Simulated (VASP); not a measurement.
# FeBiO3 (R3c) in VASP: a series of runs

The runs below take FeBiO3 through single point, with r2SCAN.

Program: VASP 6.6.1. These are calculated values, not measurements. Logs are shortened: lines on timing, memory, paths and dates and some standing lists are left out, and cuts for length are marked.

## 1. The cell of the first run

The structure is trigonal, space group R3c (No. 161). The conventional cell has a = 5.582 Å, b = 5.582 Å, c = 13.899 Å, α = 90.00°, β = 90.00°, γ = 120.00°. Within 3.6 Å of Bi (site symmetry 3) lie 12 O at 2.29 to 3.43 Å and 7 Fe at 3.08 to 3.58 Å. Within 2.6 Å of Fe (site symmetry 3) lie 6 O at 1.95 to 2.11 Å. Within 2.6 Å of O (site symmetry 1) lie 2 Fe at 1.95 to 2.11 Å and 2 Bi at 2.29 to 2.54 Å.

## 2. Single point, r2SCAN

The input, POSCAR:

```
FeBiO3
1.0
    2.7911016200      1.6114477500      4.6329484100
   -2.7911016200      1.6114477500      4.6329484100
    0.0000000000     -3.2228955000      4.6329484100
Bi Fe O
2 2 6
Direct
    0.0000000000      0.0000000000      0.0000000000
    0.5000000000      0.5000000000      0.5000000000
    0.2215300000      0.2215300000      0.2215300000
    0.7215300000      0.7215300000      0.7215300000
    0.4013900000      0.5221900000      0.9359900000
    0.9359900000      0.4013900000      0.5221900000
    0.5221900000      0.9359900000      0.4013900000
    0.4359900000      0.0221900000      0.9013900000
    0.0221900000      0.9013900000      0.4359900000
    0.9013900000      0.4359900000      0.0221900000
```

The input, INCAR.step1:

```
SYSTEM = FeBiO3
ALGO     = Normal         ! electronic algorithm
EDIFF    = 1E-5           ! SCF threshold, eV
ENCUT    = 660            ! plane-wave cutoff, eV
GGA      = PE             ! functional
GGA_COMPAT= .FALSE.      
ISMEAR   = 1              ! smearing method
LASPH    = .TRUE.         ! aspherical terms in the spheres
LCHARG   = .FALSE.        ! write CHGCAR
LREAL    = .FALSE.        ! projectors in reciprocal space
LWAVE    = .TRUE.         ! write WAVECAR
NBANDS   = 52             ! bands
NELM     = 120            ! most SCF steps
PREC     = Accurate       ! precision mode
SIGMA    = 0.0232         ! smearing width, eV
```

The input, INCAR.step2:

```
SYSTEM = FeBiO3
ALGO     = Normal         ! electronic algorithm
EDIFF    = 1E-6           ! SCF threshold, eV
ENCUT    = 660            ! plane-wave cutoff, eV
GGA_COMPAT= .FALSE.      
ISIF     = 2              ! what is computed and relaxed
ISMEAR   = 1              ! smearing method
ISTART   = 1            
LASPH    = .TRUE.         ! aspherical terms in the spheres
LCHARG   = .TRUE.         ! write CHGCAR
LELF     = .TRUE.         ! ELF
LMIXTAU  = .TRUE.       
LREAL    = .FALSE.        ! projectors in reciprocal space
LVHAR    = .TRUE.       
LWAVE    = .FALSE.        ! write WAVECAR
METAGGA  = R2SCAN         ! meta-GGA
NBANDS   = 52             ! bands
NELM     = 120            ! most SCF steps
PREC     = Accurate       ! precision mode
SIGMA    = 0.0232         ! smearing width, eV
```

The input, KPOINTS:

```
k-points
0
G
  4 4 4
  0 0 0
```

Potentials or basis: VASP PAW PBE potentials, release 64 (Bi_d, Fe, O).

Run with:

```bash
$ cat potpaw_PBE.64/Bi_d/POTCAR potpaw_PBE.64/Fe/POTCAR potpaw_PBE.64/O/POTCAR > POTCAR
$ cp INCAR.step1 INCAR
$ mpirun -np 1 vasp_std > vasp.out
$ cp INCAR.step2 INCAR
$ mpirun -np 1 vasp_std > vasp.out
```

OUTCAR:

```text
SYSTEM = FeBiO3
   EDIFF = 1E-6
   ENCUT = 660
   ISIF = 2
   ISMEAR = 1
   ISTART = 1
   LASPH = .TRUE.
   LREAL = .FALSE.
   METAGGA = R2SCAN
   NELM = 120
   PREC = Accurate

 ion  position               nearest neighbor table
   1  0.000  0.000  0.000-  10 2.29   8 2.29   9 2.29   5 2.54   6 2.54   7 2.54   3 3.08   4 3.31
                             4 3.31   4 3.31
   2  0.500  0.500  0.500-   6 2.29   7 2.29   5 2.29   9 2.54  10 2.54   8 2.54   4 3.08   3 3.31
                             3 3.31   3 3.31
   3  0.222  0.222  0.222-   7 1.95   6 1.95   5 1.95  10 2.11   8 2.11   9 2.11   1 3.08   2 3.31
                             2 3.31   2 3.31
   4  0.722  0.722  0.722-   8 1.95  10 1.95   9 1.95   6 2.11   7 2.11   5 2.11   2 3.08   1 3.31
                             1 3.31   1 3.31
   5  0.401  0.522  0.936-   3 1.95   4 2.11   2 2.29   1 2.54
   6  0.936  0.401  0.522-   3 1.95   4 2.11   2 2.29   1 2.54
   7  0.522  0.936  0.401-   3 1.95   4 2.11   2 2.29   1 2.54
   8  0.436  0.022  0.901-   4 1.95   3 2.11   1 2.29   2 2.54
   9  0.022  0.901  0.436-   4 1.95   3 2.11   1 2.29   2 2.54
  10  0.901  0.436  0.022-   4 1.95   3 2.11   1 2.29   2 2.54

  LATTYP: Found a trigonal (rhomboedric) cell.
 ALAT       =     5.6436887825
 COS(alpha) =     0.5108335140

  Lattice vectors:

 A1 = (   2.7911016200,   1.6114477500,   4.6329484100)
 A2 = (  -2.7911016200,   1.6114477500,   4.6329484100)
 A3 = (   0.0000000000,  -3.2228955000,   4.6329484100)

Analysis of symmetry for initial positions (statically):
=====================================================================
 Subroutine PRICEL returns:
 Original cell was already a primitive cell.

 Routine SETGRP: Setting up the symmetry group for a
 trigonal (rhombohedral) supercell.

 Subroutine GETGRP returns: Found  6 space group operations
 (whereof  3 operations were pure point group operations)
 out of a pool of 12 trial point group operations.

The static configuration has the point symmetry C_3 .
 The point group associated with its full space group is C_3v.

Analysis of symmetry for dynamics (positions and initial velocities):
=====================================================================
 Subroutine PRICEL returns:
 Original cell was already a primitive cell.

 Routine SETGRP: Setting up the symmetry group for a
 trigonal (rhombohedral) supercell.

 Subroutine GETGRP returns: Found  6 space group operations
 (whereof  3 operations were pure point group operations)
[... 115 lines left out ...]
   POTIM  = 0.5000    time-step for ionic-motion
   TEBEG  =    0.0;   TEEND  =   0.0 temperature during run
   PSTRESS=    0.0 pullay stress
   NELECT =      82.0000    total number of electrons
   NUPDOWN=      -1.0000    fix difference up-down
   EMIN   =  10.00;   EMAX   =-10.00  energy-range for DOS
   EFERMI =   0.00;   METHOD = LEGACY
   ISMEAR =     1;   SIGMA  =   0.02  broadening in eV -4-tet -1-fermi 0-gaus
   EFERMI_NEDOS =   21; number of points for ismear=-14 and -15
   IALGO  =     38    algorithm
   IMIX   =      4    mixing-type and parameters
     AMIX     =   0.40;   BMIX     =  1.00
     AMIX_MAG =   1.60;   BMIX_MAG =  1.00
  volume/ion in A,a.u.               =      12.50        84.37
  Fermi-wavevector in a.u.,A,eV,Ry     =   1.422370  2.687890 27.526442  2.023136
  Thomas-Fermi vector in A             =   2.543081
   LORBIT       =      0    0 simple, 1 ext, 2 COOP (PROOUT), +10 PAW based schemes
   METAGGA = R2SCAN    functional components
   LHFCALC =     F    Hartree Fock is set to
   AEXX    =    0.0000 exact exchange contribution
   IVDW    =     0    specifies the selected vdW correction
   LEPSILON=     F    determine dielectric tensor
   LRPA    =     F    only Hartree local field effects (RPA)
 non-spin polarized calculation
 Methfessel and Paxton  Order N= 1 SIGMA  =   0.02
  energy-cutoff  :      660.00
  volume of cell :      125.03
 maximum number of plane-waves:      4824
   NGX = 23   NGY = 23   NGZ = 23

 number of electron      81.9999996 magnetization

 Free energy of the ion-electron system (eV)
  ---------------------------------------------------
  ext. energy  EPLUGINS =         0.00000000
  ---------------------------------------------------
  free energy    TOTEN  =      -192.65596327 eV

  energy without entropy =     -192.65473249  energy(sigma->0) =     -192.65555301

 E-fermi :   5.8432     XC(G=0): -12.0163

 val. band max:        5.8428204077   @ k =   0.5000   0.2500   0.2500
 cond. band min:       5.8432298121   @ k =   0.5000   0.0000   0.0000
 fundamental gap:      0.0004094044
 Fermi energy:         5.8432241192

 k-point     1 :       0.0000    0.0000    0.0000
  band No.  band energies     occupation
      1     -17.9417      2.00000
      2     -17.9417      2.00000
      3     -17.8365      2.00000
      4     -17.8365      2.00000
      5     -17.8104      2.00000
      6     -17.7915      2.00000
[... 704 lines left out ...]
     51      10.8904      0.00000
     52      10.8904      0.00000

------------------------ aborting loop because EDIFF is reached ----------------------------------------

  FORCE on cell =-STRESS in cart. coord.  units (eV):
  Direction    XX          YY          ZZ          XY          YZ          ZX
  --------------------------------------------------------------------------------------
  -------------------------------------------------------------------------------------
  Total      -10.9498155    -10.9498763    -10.4709791      0.0000000      0.0000000      0.0000000
  in kB     -140.3191002   -140.3198802   -134.1829337      0.0000000      0.0000000      0.0000000
  external PRESSURE =    -138.2739713 kB  Pullay stress =       0.0000000 kB

 VOLUME and BASIS-vectors are now :
 -----------------------------------------------------------------------------
  energy-cutoff  :      660.00
  volume of cell :      125.03
      direct lattice vectors                 reciprocal lattice vectors
     2.791101620  1.611447750  4.632948410     0.179140737  0.103426665  0.071948423
    -2.791101620  1.611447750  4.632948410    -0.179140737  0.103426665  0.071948423
     0.000000000 -3.222895500  4.632948410     0.000000000 -0.206853330  0.071948423

 POSITION                                       TOTAL-FORCE (eV/Angst)
 -----------------------------------------------------------------------------------
      0.00000      0.00000      0.00000         0.000000      0.000000      0.289172
      0.00000      0.00000      6.94942         0.000000      0.000000      0.289172
      0.00000      0.00000      3.07901         0.000000      0.000000     -0.804307
      0.00000      0.00000     10.02843         0.000000      0.000000     -0.804307
     -0.33717     -1.52830      8.61529        -0.052334     -0.160323      0.171712
      1.49212      0.47215      8.61529         0.165011      0.034839      0.171712
     -1.15496      1.05614      8.61529        -0.112677      0.125485      0.171712
      1.15496     -2.16675      6.29882         0.112677      0.125485      0.171712
     -2.45394      0.08315      6.29882         0.052334     -0.160323      0.171712
      1.29898      2.08360      6.29882        -0.165011      0.034839      0.171712
 -----------------------------------------------------------------------------------
    total drift:                               -0.000000      0.000120      0.001083

  FREE ENERGIE OF THE ION-ELECTRON SYSTEM (eV)
  ---------------------------------------------------
  free  energy   TOTEN  =      -192.6559632693 eV

  energy  without entropy=     -192.6547324926  energy(sigma->0) =     -192.65555301
```

OUTCAR.step1:

```text
SYSTEM = FeBiO3
   EDIFF = 1E-5
   ENCUT = 660
   GGA = PE
   ISMEAR = 1
[... 960 lines left out ...]
     -1.15496      1.05614      8.61529        -0.149165      0.172195      0.156004
      1.15496     -2.16675      6.29882         0.149165      0.172195      0.156004
     -2.45394      0.08315      6.29882         0.074542     -0.215279      0.156004
      1.29898      2.08360      6.29882        -0.223707      0.043084      0.156004
 -----------------------------------------------------------------------------------
    total drift:                               -0.000000      0.000119     -0.000893

  FREE ENERGIE OF THE ION-ELECTRON SYSTEM (eV)
  ---------------------------------------------------
  free  energy   TOTEN  =       -64.3603151095 eV

  energy  without entropy=      -64.3593266332  energy(sigma->0) =      -64.35998562
```

OSZICAR.step1:

```text
N       E                     dE             d eps       ncg     rms          rms(c)
DAV:   1     0.123096773659E+04    0.12310E+04   -0.44799E+04  1352   0.230E+03
DAV:   2     0.166244790510E+03   -0.10647E+04   -0.10065E+04  1376   0.621E+02
DAV:   3    -0.601894092360E+02   -0.22643E+03   -0.21008E+03  1688   0.270E+02
DAV:   4    -0.797737401901E+02   -0.19584E+02   -0.19122E+02  1588   0.793E+01
DAV:   5    -0.803869518327E+02   -0.61321E+00   -0.60948E+00  1708   0.147E+01    0.317E+01
DAV:   6    -0.913907986598E+02   -0.11004E+02   -0.12826E+02  2000   0.122E+02    0.675E+01
DAV:   7    -0.641443061348E+02    0.27246E+02   -0.50750E+01  1584   0.133E+02    0.909E+00
DAV:   8    -0.644221022433E+02   -0.27780E+00   -0.12862E+01  1700   0.179E+01    0.358E+00
DAV:   9    -0.643589217733E+02    0.63180E-01   -0.62876E-01  1928   0.697E+00    0.165E+00
DAV:  10    -0.643693317795E+02   -0.10410E-01   -0.17106E-01  1900   0.552E+00    0.117E+00
DAV:  11    -0.643596738877E+02    0.96579E-02   -0.23003E-02  1836   0.216E+00    0.243E-01
DAV:  12    -0.643608725262E+02   -0.11986E-02   -0.80004E-03  2036   0.791E-01    0.241E-01
DAV:  13    -0.643603266992E+02    0.54583E-03   -0.28997E-03  1712   0.766E-01    0.908E-02
DAV:  14    -0.643603128174E+02    0.13882E-04   -0.30569E-04  1416   0.205E-01    0.269E-02
DAV:  15    -0.643603151095E+02   -0.22921E-05   -0.36751E-05  1060   0.492E-02
   1 F= -.64360315E+02 E0= -.64359986E+02  d E =-.988476E-03
```

It took 13 min on 1 thread of Oxide Virtual Turin-like, shared host; peak memory 0.39 GiB.

What came out:

* Free energy: -192.6560 eV
* Pressure: -13.8 GPa
* Largest force: 0.804 eV/Å
* Band gap on the k mesh: zero (bands 41 and 42 overlap by 0.23 eV)

Forces in eV/Å, atoms in the order of the input:
```
Bi   0.000  0.000  0.289
Bi   0.000  0.000  0.289
Fe   0.000  0.000 -0.804
Fe   0.000  0.000 -0.804
O   -0.052 -0.160  0.172
O    0.165  0.035  0.172
O   -0.113  0.125  0.172
O    0.113  0.125  0.172
O    0.052 -0.160  0.172
O   -0.165  0.035  0.172
```

Stress tensor (GPa, compression positive):
```
-14.03   0.00   0.00
  0.00 -14.03   0.00
  0.00   0.00 -13.42
```

Levels at points of the mesh, in eV from the Fermi level:
```tsv
k point	band 38	band 39	band 40	band 41	band 42	band 43	band 44	band 45
(0.00, 0.00, 0.00)	-0.74	-0.29	-0.23	-0.23	-0.09	1.01	1.01	3.19
(0.50, 0.00, 0.00)	-0.56	-0.37	-0.37	0.00	0.00	2.03	2.03	2.19
(0.50, 0.50, 0.00)	-0.25	-0.20	-0.12	-0.11	0.22	1.09	1.34	1.67
(0.50, 0.50, 0.50)	-0.39	-0.39	-0.39	-0.13	-0.13	2.14	2.14	2.14
```

Caveat: the cell stands under tension; the PAW data sets were made with another functional, which shifts forces and pressure a little; spin-orbit coupling is left out, which moves the levels of the heavy elements; the run has no spin polarisation; semilocal functionals often make such compounds metallic where correlation or magnetic order opens a gap, which also shifts bond lengths.

## 3. Single point, r2SCAN

POSCAR is that of step 2.

The input, INCAR.step1:

```
SYSTEM = FeBiO3
PREC = Accurate ; ENCUT = 660
ISMEAR = 1 ; SIGMA = 0.0232
LREAL = .FALSE. ; LASPH = .TRUE.
NELM = 120 ; NBANDS = 52
GGA = PE ; ALGO = Normal
EDIFF = 1E-5 ; LWAVE = .TRUE.
LCHARG = .FALSE. ; GGA_COMPAT = .FALSE.
```

The input, INCAR.step2:

```
SYSTEM = FeBiO3
PREC = Accurate ; ENCUT = 660
EDIFF = 1E-6 ; ISMEAR = 1
SIGMA = 0.0232 ; LREAL = .FALSE.
LASPH = .TRUE. ; NELM = 120
ALGO = Normal ; ISIF = 2
LWAVE = .FALSE. ; LCHARG = .FALSE.
METAGGA = R2SCAN ; LMIXTAU = .TRUE.
NBANDS = 52 ; ISTART = 1
GGA_COMPAT = .FALSE.
```

The input, KPOINTS:

```
Automatic mesh
0
Gamma
  4 4 4
  0.5 0.5 0.5
```

Potentials or basis: VASP PAW PBE potentials, release 64 (Bi_d, Fe, O).

Run with:

```bash
$ cat potpaw_PBE.64/Bi_d/POTCAR potpaw_PBE.64/Fe/POTCAR potpaw_PBE.64/O/POTCAR > POTCAR
$ cp INCAR.step1 INCAR
$ mpirun -np 1 vasp_std > vasp.out
$ cp INCAR.step2 INCAR
$ mpirun -np 1 vasp_std > vasp.out
```

It took 13 min on 1 thread of Oxide Virtual Turin-like, shared host; peak memory 0.37 GiB.

Results (log left out):

| Property | Result |
| --- | --- |
| Free energy | -192.6642 eV |
| Pressure | -13.8 GPa |
| Largest force | 0.754 eV/Å |
| Band gap on the k mesh | zero (bands 41 and 42 overlap by 0.20 eV) |

Forces on the atoms (eV/Å):
```
Bi   0.000  0.000  0.272
Bi   0.000  0.000  0.272
Fe   0.000  0.000 -0.754
Fe   0.000  0.000 -0.754
O   -0.032 -0.146  0.161
O    0.142  0.046  0.161
O   -0.111  0.101  0.161
O    0.111  0.101  0.161
O    0.032 -0.146  0.161
O   -0.142  0.046  0.161
```

Stress tensor (GPa, compression positive):
```
-14.04   0.00   0.00
  0.00 -14.04   0.00
  0.00   0.00 -13.46
```

Levels at points of the mesh, in eV from the Fermi level:
| k point | band 39 | band 40 | band 41 | band 42 | band 43 | band 44 |
| --- | --- | --- | --- | --- | --- | --- |
| (0.12, 0.12, 0.12) | -0.31 | -0.25 | -0.25 | -0.13 | 1.09 | 1.09 |

Caveat: the cell stands under tension; the PAW data sets were made with another functional, which shifts forces and pressure a little; spin-orbit coupling is left out, which moves the levels of the heavy elements; the run has no spin polarisation; semilocal functionals often make such compounds metallic where correlation or magnetic order opens a gap, which also shifts bond lengths.

## 4. Single point, r2SCAN

POSCAR is that of step 3.

The input, INCAR.step1:

```
ALGO = Normal
EDIFF = 1E-5
ENCUT = 660
GGA = PE
GGA_COMPAT = False
ISMEAR = 1
LASPH = True
LCHARG = False
LREAL = False
LWAVE = True
NBANDS = 52
NELM = 120
PREC = Accurate
SIGMA = 0.0232
```

The input, INCAR.step2:

```
ALGO = Normal
EDIFF = 1E-6
ENCUT = 660
GGA_COMPAT = False
ISIF = 2
ISMEAR = 1
ISTART = 1
LASPH = True
LCHARG = False
LMIXTAU = True
LREAL = False
LWAVE = False
METAGGA = R2SCAN
NBANDS = 52
NELM = 120
PREC = Accurate
SIGMA = 0.0232
```

The input, KPOINTS:

```
k-points
0
Gamma
  4 4 4
```

Run with:

```bash
$ cat potpaw_PBE.64/Bi_d/POTCAR potpaw_PBE.64/Fe/POTCAR potpaw_PBE.64/O/POTCAR > POTCAR
$ cp INCAR.step1 INCAR
$ mpirun -np 1 vasp_std > vasp.out
$ cp INCAR.step2 INCAR
$ mpirun -np 1 vasp_std > vasp.out
```

Run time: 13 min. Hardware: 1 thread of Oxide Virtual Turin-like, shared host; peak memory 0.39 GiB.

Results (log left out):

| Quantity | Value |
| --- | --- |
| Free energy | -192.6560 eV |
| Pressure | -13.8 GPa |
| Largest force | 0.804 eV/Å |
| Band gap on the k mesh | zero (bands 41 and 42 overlap by 0.23 eV) |

Forces on the atoms (eV/Å):
```
Bi   0.000  0.000  0.289
Bi   0.000  0.000  0.289
Fe   0.000  0.000 -0.804
Fe   0.000  0.000 -0.804
O   -0.052 -0.160  0.172
O    0.165  0.035  0.172
O   -0.113  0.125  0.172
O    0.113  0.125  0.172
O    0.052 -0.160  0.172
O   -0.165  0.035  0.172
```

Stress tensor (GPa, compression positive):
```
-14.03   0.00   0.00
  0.00 -14.03   0.00
  0.00   0.00 -13.42
```

Levels at points of the mesh, in eV from the Fermi level:
```tsv
k point	band 39	band 40	band 41	band 42	band 43	band 44
(0.00, 0.00, 0.00)	-0.29	-0.23	-0.23	-0.09	1.01	1.01
(0.50, 0.00, 0.00)	-0.37	-0.37	0.00	0.00	2.03	2.03
(0.50, 0.50, 0.00)	-0.20	-0.12	-0.11	0.22	1.09	1.34
(0.50, 0.50, 0.50)	-0.39	-0.39	-0.13	-0.13	2.14	2.14
```

Caveat: the cell stands under tension; the PAW data sets were made with another functional, which shifts forces and pressure a little; spin-orbit coupling is left out, which moves the levels of the heavy elements; the run has no spin polarisation; semilocal functionals often make such compounds metallic where correlation or magnetic order opens a gap, which also shifts bond lengths.

The gap in the log of VASP goes by the Fermi energy; the results here count the filled bands.